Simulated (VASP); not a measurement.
Here is a VASP 6.6.1 calculation.

The input INCAR:

```
SYSTEM = Mn
PREC = Accurate ; ENCUT = 520
EDIFF = 1E-6 ; ISMEAR = 0
SIGMA = 0.1 ; LREAL = .FALSE.
LASPH = .TRUE. ; NELM = 100
ALGO = Normal ; ISIF = 2
LWAVE = .FALSE. ; LCHARG = .FALSE.
GGA = PS ; NBANDS = 34
```

Contents of KPOINTS:

```
regular mesh
0
G
  6 6 4
  0 0 0
```

POSCAR

```
Mn
1.0
    3.6671381817      0.0000000000      0.0000000000
   -1.8335690909      3.1758348246      0.0000000000
    0.0000000000      0.0000000000      4.2512084063
Mn
4
Direct
    0.0000000000      0.0000000000      0.2500000000
    0.0000000000      0.0000000000      0.7500000000
    0.3333333333      0.6666666667      0.7500000000
    0.6666666667      0.3333333333      0.2500000000
```

Potentials or basis: VASP PAW PBE potentials, release 64 (Mn_pv).

The run is started by

```console
$ cat potpaw_PBE.64/Mn_pv/POTCAR > POTCAR
$ mpirun -np 1 vasp_std > vasp.out
```

Task: What does it give for the pressure?

Result: 1.1 GPa.

Task: Predict the band gap on the k mesh.

Result: Zero (band 26 reaches 9.16 eV, above the bottom of band 27 at 8.13 eV).

Stress tensor (GPa, compression positive):
```
1.24 0.00 0.00
0.00 1.24 0.00
0.00 0.00 0.84
```

Caveat: the k points lie up to 0.37 Å⁻¹ apart; the PAW data sets were made with another functional, which shifts forces and pressure a little; the run has no spin polarisation. Spin polarisation is off, so any magnetic state and its effect on volume and gap are missing.

The PBEsol single point behind this (4 atoms in its input) took 40 s on one MPI rank of Intel Xeon Platinum 8375C (Ice Lake). The host was shared with other jobs.
